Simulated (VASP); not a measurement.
Write the native input for VASP 6.6.1 that does the following.

```
Task                   : single point
Functional             : PBE
Potentials or basis    : VASP PAW PBE potentials, release 64 (Ta_pv, N)
Cutoff                 : 520 eV
k mesh                 : 4 × 4 × 4
Occupations            : fermi-dirac, width 0.2482 eV
Spin                   : no spin polarisation
Dipole correction      : no
Further INCAR settings : LREAL = Auto; ALGO = Normal; EDIFF = 1e-06; NBANDS = 78
```

The structure of TaN lies in POSCAR:

```
TaN
1.0
    5.9152850000      0.1408810000      0.0440940000
    0.1408810000      5.6478040000     -0.2198280000
    0.0440940000     -0.2198280000      5.5198490000
Ta N
8 8
Direct
    0.4879412508      0.1433193174      0.1564684759
    0.3307344283      0.2745211715      0.6703706829
    0.6602363120      0.8788242696      0.7239538146
    0.4900538019      0.6417598737      0.2530369040
    0.9691601905      0.3724687060      0.1659698937
    0.9737908144      0.8556718505      0.1574841348
    0.1240005099      0.7098378063      0.6868483106
    0.8063512066      0.3151987550      0.6097286654
    0.0380691641      0.0775476064      0.5107252887
    0.8025132077      0.6090053371      0.9458008941
    0.9027935668      0.6631488864      0.4250036297
    0.2340534160      0.9880518713      0.9214454725
    0.2291960902      0.6189835842      0.0343380103
    0.7969040672      0.1430831190      0.9483451278
    0.5399884097      0.9759545299      0.4476622408
    0.4799495288      0.5831737056      0.6029732555
```

The input as run:

INCAR

```
ALGO = Normal
EDIFF = 1E-6
ENCUT = 520
GGA = PE
ISIF = 2
ISMEAR = -1
LASPH = T
LCHARG = T
LELF = T
LREAL = Auto
LVHAR = T
LWAVE = F
NBANDS = 78
NELM = 60
PREC = Accurate
SIGMA = 0.2482
```

KPOINTS

```
k-points
0
Gamma
  4 4 4
```

Potentials or basis: VASP PAW PBE potentials, release 64 (Ta_pv, N).

Command:

```bash
$ cat potpaw_PBE.64/Ta_pv/POTCAR potpaw_PBE.64/N/POTCAR > POTCAR
$ mpirun -np 1 vasp_std > vasp.out
```

It gave:

```yaml
Pressure: 21.1 GPa
Largest_force: 6.558 eV/Å
Band_gap_on_the_k_mesh: zero (bands 64 and 65 overlap by 0.08 eV)
```

Caveat: the atoms stand as in a frame of molecular dynamics; spin-orbit coupling is left out, which moves the levels of the heavy elements.

Wall time 7.2 min on 1 thread of Intel(R) Xeon(R) 6975P-C (Granite Rapids) (shared host), peak memory 0.47 GiB.
